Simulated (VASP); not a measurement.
Set up this calculation in VASP 6.6.1, as the native input.

| Property | Result |
| --- | --- |
| Task | single point |
| Functional | PBEsol |
| Potentials or basis | VASP PAW PBE potentials, release 64 (Ga_d, Sb) |
| Cutoff | 520 eV |
| k mesh | 3 × 3 × 3 |
| Occupations | gaussian, width 0.02 eV |
| Spin | no spin polarisation |
| Dipole correction | no |
| Further INCAR settings | ALGO = Normal; EDIFF = 1e-06; NBANDS = 16 |

The structure of GaSb lies in POSCAR:

```
GaSb
1.0
   -0.0043472213      3.0736357166      3.0776624054
    3.0865671975      0.0152353079      3.0580798763
    3.0738660993      3.0413520892      0.0279364061
Ga Sb
1 1
Direct
    0.9983700000      0.0019500000      0.9969700000
    0.2385500000      0.2593200000      0.2509600000
```

These files were run (other wordings do the same):

INCAR

```
PREC = Accurate
ENCUT = 520
EDIFF = 1E-6
ISMEAR = 0
SIGMA = 0.02
LREAL = F
LASPH = T
NELM = 80
ALGO = Normal
ISIF = 2
LWAVE = F
LCHARG = F
GGA = PS
NBANDS = 16
```

KPOINTS

```
regular mesh
0
Gamma
  3 3 3
```

Potentials or basis: VASP PAW PBE potentials, release 64 (Ga_d, Sb).

Command:

```sh
$ cat potpaw_PBE.64/Ga_d/POTCAR potpaw_PBE.64/Sb/POTCAR > POTCAR
$ mpirun -np 1 vasp_std > vasp.out
```

It gave:

- Pressure: 2.2 GPa
- Largest force: 0.216 eV/Å
- Band gap on the k mesh: 0.08 eV, direct

Caveat: the k points lie up to 0.60 Å⁻¹ apart; the PAW data sets were made with another functional, which shifts forces and pressure a little; spin-orbit coupling is left out, which moves the levels of the heavy elements.

Wall time 28 s on 1 thread of Intel Xeon 6975P-C, on a shared host, peak memory 0.15 GiB.
